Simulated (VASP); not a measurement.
A run of VASP 6.6.1 is set up as follows.

INCAR

```
PREC = Accurate
ENCUT = 400
EDIFF = 1E-6
ISMEAR = 0
SIGMA = 0.1
LREAL = F
LASPH = T
NELM = 120
ALGO = Normal
ISIF = 2
LWAVE = F
LCHARG = F
LDIPOL = T
IDIPOL = 3
DIPOL = 0.5 0.5 0.500
GGA = PE
IVDW = 12
NBANDS = 11
GGA_COMPAT = F
NELMDL = -8
```

File KPOINTS:

```
regular mesh
0
Gamma
  15 15 1
```

File POSCAR:

```
Si
1.0
    4.0400000000      0.0000000000      0.0000000000
   -2.0200000000      3.4987426313      0.0000000000
    0.0000000000      0.0000000000     28.0000000000
Si
2
Direct
    0.3333333333      0.6666666667      0.5178571429
    0.6666666667      0.3333333333      0.4821428571
```

Potentials or basis: VASP PAW PBE potentials, release 64 (Si).

Command:

```sh
$ cat potpaw_PBE.64/Si/POTCAR > POTCAR
$ mpirun -np 1 vasp_std > vasp.out
```

What does it give for the dispersion energy per atom?

-0.173 eV.

What does it give for the largest force?

2.265 eV/Å.

Forces in eV/Å, atoms in the order of the input:
```
Si   0.000  0.000 -2.265
Si   0.000  0.000  2.265
```

Cost: the PBE+D3(BJ) single point behind this (2 atoms in its input) needed 82 s of wall time on one MPI rank of Intel Xeon 8481C. The host was shared with other jobs, which can slow a run.
